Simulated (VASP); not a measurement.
# VO2 (P4_2/mnm) in VASP: settings compared, part 2 of 2

VASP 6.6.1. The steps go on from the part before.

**5. Single point, PBEsol+D3(BJ), collinear spin, ferromagnetic start**

This run uses another cell than the first one, of 9.48 Å³/atom.

INCAR reads:

```
SYSTEM = VO2
PREC = Accurate ; ENCUT = 600
EDIFF = 1E-6 ; ISMEAR = -1
SIGMA = 0.05 ; LREAL = .False.
LASPH = .True. ; NELM = 200
ALGO = Normal ; ISIF = 2
LWAVE = .False. ; LCHARG = .False.
ISPIN = 2 ; MAGMOM = 2 2 0 0 0 0
LORBIT = 11 ; LMAXMIX = 4
GGA = PS ; IVDW = 12
NBANDS = 38 ; GGA_COMPAT = .False.
```

KPOINTS reads:

```
Automatic mesh
0
Gamma
  6 6 9
  0 0 0
```

POSCAR reads:

```
VO2
1.0
    4.5156695815      0.0000000000      0.0000000000
    0.0000000000      4.5156695815      0.0000000000
    0.0000000000      0.0000000000      2.7893488849
V O
2 4
Direct
    0.5000000000      0.5000000000      0.5000000000
    0.0000000000      0.0000000000      0.0000000000
    0.2015175164      0.7984824836      0.5000000000
    0.7984824836      0.2015175164      0.5000000000
    0.7015175164      0.7015175164      0.0000000000
    0.2984824836      0.2984824836      0.0000000000
```

Run with:

```
$ cat potpaw_PBE.64/V_sv/POTCAR potpaw_PBE.64/O/POTCAR > POTCAR
$ mpirun -np 1 vasp_std > vasp.out
```

It took 6 min on 1 thread of Oxide Virtual Turin-like, shared host; peak memory 0.29 GiB.

It converged, with:

* Free energy: -55.8962 eV
* Pressure: 0.6 GPa
* Largest force: 0.024 eV/Å
* Net moment: 1.95 μB per cell
* Site moments: V +0.99; O -0.04 μB
* Valence electrons inside the program's atomic spheres: V 11.66; O 5.04
* Dispersion energy per atom: -0.209 eV

Forces in eV/Å, atoms in the order of the input:
```
V    0.000  0.000  0.000
V    0.000  0.000  0.000
O    0.017 -0.017  0.000
O   -0.017  0.017  0.000
O    0.017  0.017  0.000
O   -0.017 -0.017  0.000
```

Stress tensor (GPa, compression positive):
```
0.48 0.00 0.00
0.00 0.48 0.00
0.00 0.00 0.80
```

Levels at points of the mesh, in eV from the Fermi level:
Spin up:
```
           k point  band 22  band 23  band 24  band 25  band 26  band 27  band 28  band 29  band 30  band 31
(0.00, 0.00, 0.00)    -2.08    -2.08    -1.61    -1.09    -0.90    -0.30    -0.30    -0.28     2.00     2.07
(0.50, 0.00, 0.00)    -3.36    -2.36    -2.36    -0.35    -0.35     0.39     0.39     1.05     1.05     3.85
(0.50, 0.50, 0.00)    -2.98    -2.84    -2.84    -1.08    -1.08    -0.28    -0.28     1.49     1.49     3.51
```
Spin down:
| k point | band 22 | band 23 | band 24 | band 25 | band 26 | band 27 |
| --- | --- | --- | --- | --- | --- | --- |
| (0.00, 0.00, 0.00) | -2.14 | -2.14 | -1.59 | -0.02 | 0.02 | 0.69 |
| (0.50, 0.00, 0.00) | -3.25 | -2.40 | -2.40 | 0.63 | 0.63 | 1.45 |
| (0.50, 0.50, 0.00) | -2.99 | -2.87 | -2.87 | -0.07 | -0.07 | 0.85 |

Caveat: the PAW data sets were made with another functional, which shifts forces and pressure a little; semilocal functionals often make such compounds metallic where correlation or magnetic order opens a gap, which also shifts bond lengths.

**6. Single point, BLYP, collinear spin, ferromagnetic start**

This run uses another cell than the first one, of 9.69 Å³/atom.

INCAR reads:

```
SYSTEM = VO2
  AGGAC = 1.0
  AGGAX = 1.0
  ALDAC = 0.0
  ALDAX = 1.0
  ALGO = Normal
  EDIFF = 1E-6
  ENCUT = 600
  GGA = B5
  GGA_COMPAT = .False.
  ISIF = 2
  ISMEAR = -1
  ISPIN = 2
  LASPH = .True.
  LCHARG = .False.
  LMAXMIX = 4
  LORBIT = 11
  LREAL = .False.
  LWAVE = .False.
  MAGMOM = 2 2 0 0 0 0
  NBANDS = 38
  NELM = 200
  PREC = Accurate
  SIGMA = 0.05
```

KPOINTS reads:

```
k-points
0
Gamma
  6 6 9
  0 0 0
```

POSCAR reads:

```
VO2
1.0
    4.4151925128      0.0000000000      0.0000000000
    0.0000000000      4.4151925128      0.0000000000
    0.0000000000      0.0000000000      2.9823009287
V O
2 4
Direct
    0.5000000000      0.5000000000      0.5000000000
    0.0000000000      0.0000000000      0.0000000000
    0.2003580000      0.7996420000      0.5000000000
    0.7996420000      0.2003580000      0.5000000000
    0.7003580000      0.7003580000      0.0000000000
    0.2996420000      0.2996420000      0.0000000000
```

Potentials or basis: VASP PAW PBE potentials, release 64 (V_sv, O).

Run with:

```
$ cat potpaw_PBE.64/V_sv/POTCAR potpaw_PBE.64/O/POTCAR > POTCAR
$ mpirun -np 1 vasp_std > vasp.out
```

Wall time 6.5 min (1 thread of Oxide Virtual Turin-like, shared host); peak memory 0.29 GiB.

The run converged. Its results:

```yaml
Free_energy: -49.2787 eV
Pressure: 13.5 GPa
Largest_force: 0.201 eV/Å
Band_gap_on_the_k_mesh: zero (filled and empty bands overlap)
Net_moment: 2.00 μB per cell
Site_moments: V +1.04; O -0.05 μB
Valence_electrons_inside_the_program's_atomic_spheres: V 11.53; O 5.07
```

Forces in eV/Å, atoms in the order of the input:
```
V    0.000  0.000  0.000
V    0.000  0.000  0.000
O   -0.142  0.142  0.000
O    0.142 -0.142  0.000
O   -0.142 -0.142  0.000
O    0.142  0.142  0.000
```

Stress tensor (GPa, compression positive):
```
19.71  0.00  0.00
 0.00 19.71  0.00
 0.00  0.00  1.14
```

Levels at points of the mesh, in eV from the Fermi level:
Spin up:
```csv
k point,band 23,band 24,band 25,band 26,band 27,band 28,band 29,band 30
"(0.00, 0.00, 0.00)",-1.76,-1.24,-0.85,-0.49,-0.37,-0.37,-0.36,2.02
"(0.50, 0.00, 0.00)",-2.04,-2.04,-0.14,-0.14,0.41,0.41,0.99,0.99
"(0.50, 0.50, 0.00)",-2.57,-2.57,-0.77,-0.77,-0.33,-0.33,1.40,1.40
```
Spin down:
```
           k point  band 22  band 23  band 24  band 25  band 26  band 27
(0.00, 0.00, 0.00)    -1.84    -1.84    -1.38     0.43     0.62     0.65
(0.50, 0.00, 0.00)    -3.47    -2.15    -2.15     1.06     1.06     1.47
(0.50, 0.50, 0.00)    -3.04    -2.60    -2.60     0.44     0.44     0.79
```

Caveat: the stress differs along the axes, from 1 to 20 GPa; the PAW data sets were made with another functional, which shifts forces and pressure a little; semilocal functionals often make such compounds metallic where correlation or magnetic order opens a gap, which also shifts bond lengths.

**7. Summary**

| task | level | cell | gap on the mesh (eV) | pressure (GPa) | moment (μB) | largest force (eV/Å) |
| --- | --- | --- | --- | --- | --- | --- |
| single point | RPBE | a = 4.596, b = 4.596, c = 3.104 Å, 6 atoms, atomic positions A | none | -13.6 | 2.00 | 0.23 |
| single point | PBE exchange alone | a = 4.596, b = 4.596, c = 3.104 Å, 6 atoms, atomic positions A | none | 0.0 | 2.00 | 0.16 |
| relaxation of cell and atoms | revPBE+D3(BJ) | relaxed from a = 4.507, b = 4.507, c = 3.044 Å, 6 atoms, atomic positions A | none | 0.0 | 2.00 | - |
| single point | PBEsol+D3(BJ) | a = 4.516, b = 4.516, c = 2.789 Å, 6 atoms, atomic positions B | none | 0.6 | 1.95 | 0.02 |
| single point | BLYP | a = 4.415, b = 4.415, c = 2.982 Å, 6 atoms, atomic positions A | none | 13.5 | 2.00 | 0.20 |

Alike in all rows: potentials or basis VASP PAW PBE potentials, release 64 (V_sv, O); spin collinear, ferromagnetic start; k mesh 6 × 6 × 9; cutoff (eV) 600; smearing fermi-dirac 0.05 eV.

Caveats: semilocal functionals often make such compounds metallic where correlation or magnetic order opens a gap, which also shifts bond lengths; the PAW data sets were made with another functional, which shifts forces and pressure a little (at least some runs); the stress differs along the axes, from -23 to -9 GPa (at least some runs); the stress differs along the axes, from -8 to 4 GPa (at least some runs); the stress differs along the axes, from 1 to 20 GPa (at least some runs).

Total energies depend on the potentials used, so only differences within one code and one set of settings carry meaning.
